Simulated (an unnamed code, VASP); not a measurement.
One calculation of Bi2Se3, two programs

The input INCAR:

```
ALGO = Normal
EDIFF = 1E-7
ENCUT = 520
GGA = PS
ISIF = 2
ISMEAR = -1
LASPH = T
LCHARG = T
LELF = T
LREAL = F
LVHAR = T
LWAVE = F
NBANDS = 32
NELM = 100
PREC = Accurate
SIGMA = 0.03
```

File KPOINTS:

```
k-points
0
Gamma
  6 6 6
```

Contents of POSCAR:

```
Bi2Se3
1.0
    2.1336442757      1.2318600969      9.5453300000
   -2.1336442757      1.2318600969      9.5453300000
    0.0000000000     -2.4637201939      9.5453300000
Bi Se
2 3
Direct
    0.4008000000      0.4008000000      0.4008000000
    0.5992000000      0.5992000000      0.5992000000
    0.0000000000      0.0000000000      0.0000000000
    0.2117000000      0.2117000000      0.2117000000
    0.7883000000      0.7883000000      0.7883000000
```

Input for the unnamed code:

```yaml
crystal:
  lattice:
    - [2.1336442757, 1.2318600969, 9.54533]
    - [-2.1336442757, 1.2318600969, 9.54533]
    - [0.0, -2.4637201939, 9.54533]
  atoms:
    - { symbol: Bi, position: [0.4008, 0.4008, 0.4008] }
    - { symbol: Bi, position: [0.5992, 0.5992, 0.5992] }
    - { symbol: Se, position: [0.0, 0.0, 0.0] }
    - { symbol: Se, position: [0.2117, 0.2117, 0.2117] }
    - { symbol: Se, position: [0.7883, 0.7883, 0.7883] }
kpoints:
  mp_grid: { grid: [6, 6, 6] }
  band_path:
    path:
      - [0.0, 0.0, 0.0]
      - [0.5, 0.5, 0.5]
      - [0.822230096, 0.177769904, 0.5]
      - [0.5, -0.177769904, 0.177769904]
      - [0.5, 0.0, 0.0]
      - [0.0, 0.0, 0.0]
      - [0.338884952, -0.338884952, 0.0]
      - [0.661115048, 0.0, 0.338884952]
      - [0.5, 0.0, 0.5]
    npoints: 5
scf:
  occupations: { method: fermi_dirac, width: 0.03 }
hamiltonian:
  xc: pbesol
  pseudopotentials: { kind: all_electron, lapw: { basis_error: 0.0005 } }
output:
  forces: true
  stress: true
  eigenvalues: true
```

Change from the starting cell: equal xx and yy strain of +3 %.

Alike in both runs: task single point; functional PBEsol; k mesh 6 × 6 × 6; occupations fermi-dirac, width 0.03 eV; no spin polarisation.

|  | VASP | unnamed code |
| --- | --- | --- |
| version | VASP 6.6.1 | unnamed code |
| potentials or method | VASP PAW PBE potentials, release 64 (Bi_d, Se), cutoff 520 eV | all-electron LAPW, scalar-relativistic |

VASP gave:

```
pressure (GPa)                                                : -3.6
traceless stress, the component that is largest in VASP (GPa) : 0.82
rms of the force components (eV/Å)                            : 0.093
```

Question: Which values does the unnamed code return?

Answer: Pressure (GPa): -3.6; traceless stress, the component that is largest in VASP (GPa): 0.83; rms of the force components (eV/Å): 0.098.

VASP's potentials were made for PBE, not for PBEsol. Atom by atom the forces differ by 0.006 eV/Å (rms over components). The unnamed code ran all-electron here, and VASP with PAW potentials.

Spin-orbit coupling is off throughout.

How long it took:

|  | unnamed code | VASP |
| --- | --- | --- |
| wall time | 69 s | not given |
| run on | 2 threads | 1 core |
| processor | Arm Neoverse V2 | AMD EPYC 9R45 (Zen 5) |
| launch command | `dft run input.yaml --threads 2 --pin off --max-ram 8192MiB --backend cpu --events-out ev --progress --plain --runs-dir out` | `mpirun -np 1 vasp_std > vasp.out` |

Each time is that of a single run on a host shared with other jobs, which can slow it. A time includes anything else that the run computed. The unnamed code was a development build.
